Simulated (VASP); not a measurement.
Set up this calculation in VASP 6.6.1, as the native input.

| Quantity | Value |
| --- | --- |
| Task | single point |
| Functional | PBE |
| Potentials or basis | VASP PAW PBE potentials, release 64 (Ag, Pa, O) |
| Cutoff | 520 eV |
| k mesh | 6 × 6 × 6 |
| Occupations | gaussian, width 0.05 eV |
| Spin | collinear spin |
| Starting moments | [0.0, 0.84, 0.0, 0.0] μB |
| Hubbard terms | Pa f U = 3.0 eV |
| Dipole correction | no |
| Further INCAR settings | ALGO = Normal; EDIFF = 1e-06; NBANDS = 30 |

The structure of PaAgO2 lies in POSCAR:

```
PaAgO2
1.0
    1.8133963597      1.0469648764      8.2508399038
   -1.8133963597      1.0469648764      8.2508399038
    0.0000000000     -2.0939297528      8.2508399038
Ag Pa O
1 1 2
Direct
    0.5000000000      0.5000000000      0.5000000000
    0.0000000000      0.0000000000      0.0000000000
    0.2950740354      0.2950740354      0.2950740354
    0.7049259646      0.7049259646      0.7049259646
```

One way to write it, as run:

INCAR

```
SYSTEM = PaAgO2
PREC = Accurate
ENCUT = 520
EDIFF = 1E-6
ISMEAR = 0
SIGMA = 0.05
LREAL = .FALSE.
LASPH = .TRUE.
NELM = 150
ALGO = Normal
ISIF = 2
LWAVE = .FALSE.
LCHARG = .TRUE.
ISPIN = 2
MAGMOM = 0 0.84 0 0
LORBIT = 11
LMAXMIX = 6
LDAU = .TRUE.
LDAUTYPE = 2
LDAUL = -1 3 -1
LDAUU = 0 3 0
LDAUJ = 0 0 0
LDAUPRINT = 1
GGA = PE
LELF = .TRUE.
LVHAR = .TRUE.
NBANDS = 30
```

KPOINTS

```
regular mesh
0
G
  6 6 6
  0 0 0
```

Potentials or basis: VASP PAW PBE potentials, release 64 (Ag, Pa, O).

Launch:

```console
$ cat potpaw_PBE.64/Ag/POTCAR potpaw_PBE.64/Pa/POTCAR potpaw_PBE.64/O/POTCAR > POTCAR
$ mpirun -np 1 vasp_std > vasp.out
```

It gave:

```
Pressure                                              : 0.9 GPa
Largest force                                         : 0.072 eV/Å
Net moment                                            : 0.94 μB per cell
Site moments                                          : Ag +0.00; Pa +0.96; O -0.02 μB
Valence electrons inside the program's atomic spheres : Ag 9.65; Pa 10.74; O 5.04
```

Run time: 15 min on 1 thread of Intel(R) Xeon(R) Platinum 8488C (Sapphire Rapids) (shared host), peak memory 0.83 GiB.
